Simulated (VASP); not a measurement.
Here is a VASP 6.6.1 calculation.

File POSCAR:

```
Au
1.0
    2.7198694458      0.0000000000      0.0000000000
   -1.3599347229      2.3554760350      0.0000000000
    0.0000000000      0.0000000000      5.4934472869
Au
2
Direct
    0.3333333333      0.6666666667      0.7500000000
    0.6666666667      0.3333333333      0.2500000000
```

File INCAR.step1:

```
SYSTEM = Au
ALGO = Normal
EDIFF = 1E-5
ENCUT = 550
GGA = PE
GGA_COMPAT = .False.
ISMEAR = 0
LASPH = .True.
LCHARG = .False.
LREAL = .False.
LWAVE = .True.
NBANDS = 18
NELM = 120
PREC = Accurate
SIGMA = 0.15
```

The input INCAR.step2:

```
SYSTEM = Au
ALGO = Normal
EDIFF = 1E-6
ENCUT = 550
GGA_COMPAT = .False.
ISIF = 2
ISMEAR = 0
ISTART = 1
LASPH = .True.
LCHARG = .False.
LMIXTAU = .True.
LREAL = .False.
LWAVE = .False.
METAGGA = R2SCAN
NBANDS = 18
NELM = 120
PREC = Accurate
SIGMA = 0.15
```

KPOINTS

```
k-points
0
Gamma
  24 24 14
  0 0 0
```

Potentials or basis: VASP PAW PBE potentials, release 64 (Au).

Launch:

```console
$ cat potpaw_PBE.64/Au/POTCAR > POTCAR
$ cp INCAR.step1 INCAR
$ mpirun -np 1 vasp_std > vasp.out
$ cp INCAR.step2 INCAR
$ mpirun -np 1 vasp_std > vasp.out
```

(1) Predict the pressure.

(2) What does it give for the band gap on the k mesh?

## Answers

(1) 9.0 GPa.

(2) zero (bands 11 and 12 overlap by 7.77 eV).

Caveat: the stress differs along the axes, from -3 to 15 GPa; the PAW data sets were made with another functional, which shifts forces and pressure a little; spin-orbit coupling is left out, which moves the levels of the heavy elements.

The r2SCAN single point behind this (2 atoms in its input) needed 28 min on one MPI rank of virtual AMD Turin. The host was shared, so the time is rough.
